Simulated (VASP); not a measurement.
ScAl2As3:

```xyz
6
Lattice="4.3592 0.0000 0.0000 -2.1796 3.7751 0.0000 0.0000 0.0000 7.1444" Properties=species:S:1:pos:R:3 pbc="T T T"
Sc    0.0000    0.0000    0.0000
Al    0.0000    0.0000    4.9333
Al    0.0000    0.0000    2.2111
As    2.1796    0.0000    0.0000
As   -1.0898    1.8876    0.0000
As    1.0898    1.8876    0.0000
```

The cell was generated, and may not be a known phase.

```yaml
Program: VASP 6.6.1
Task: relaxation of cell and atoms
Functional: PBE
Potentials_or_basis: VASP PAW PBE potentials, release 64 (Sc_sv, Al, As)
Cutoff: 500 eV
k_mesh: 4 × 4 × 3
Occupations: gaussian, width 0.2 eV
Spin: no spin polarisation
```

At the start: pressure 70.6 GPa; volume 19.60 Å³/atom.

**Question.** Where does the relaxation end?

**Answer.** Over 6 steps the energy falls by 2515.0 meV/atom and the volume is 35.39 Å³/atom (+80.6 %); space group P6/mmm (No. 191, to 0.1 Å) before and after.

Step by step:
| step | energy change (eV) | largest force (eV/Å) | pressure (GPa) | volume (Å³) |
| --- | --- | --- | --- | --- |
| 1 | 0.0000 | 5.0990 | 70.56 | 117.57 |
| 2 | -10.9451 | 1.0437 | -5.37 | 324.85 |
| 3 | -14.9419 | 0.6273 | 0.54 | 207.43 |
| 4 | -14.9414 | 0.6721 | 0.94 | 205.32 |
| 5 | -15.0842 | 0.1000 | 0.31 | 210.77 |
| 6 | -15.0903 | 0.0287 | 0.18 | 212.36 |

Final structure:
```yaml
crystal:
  lattice:
    - [5.51099, 0.00000, 0.00000]
    - [-2.75549, 4.77266, 0.00000]
    - [0.00000, 0.00000, 8.07397]
  atoms:
    - { symbol: Sc, position: [0.00000, 0.00000, 0.00000] }
    - { symbol: Al, position: [0.00000, 0.00000, 0.66613] }
    - { symbol: Al, position: [0.00000, 0.00000, 0.33387] }
    - { symbol: As, position: [0.50000, 0.00000, 0.00000] }
    - { symbol: As, position: [0.00000, 0.50000, 0.00000] }
    - { symbol: As, position: [0.50000, 0.50000, 0.00000] }
```

Caveat: the k points lie up to 0.33 Å⁻¹ apart in the final cell, too coarse for converged energies and pressures of a metal; the volume moved by over 15 % at a fixed basis, so the end points are rough.

Timing: the PBE cell relaxation behind this (6 atoms in its input) needed 6 min (wall time) on one MPI rank of Intel Xeon (Emerald Rapids). The command was `mpirun -np 1 vasp_std > vasp.out`. The host was shared with other jobs.
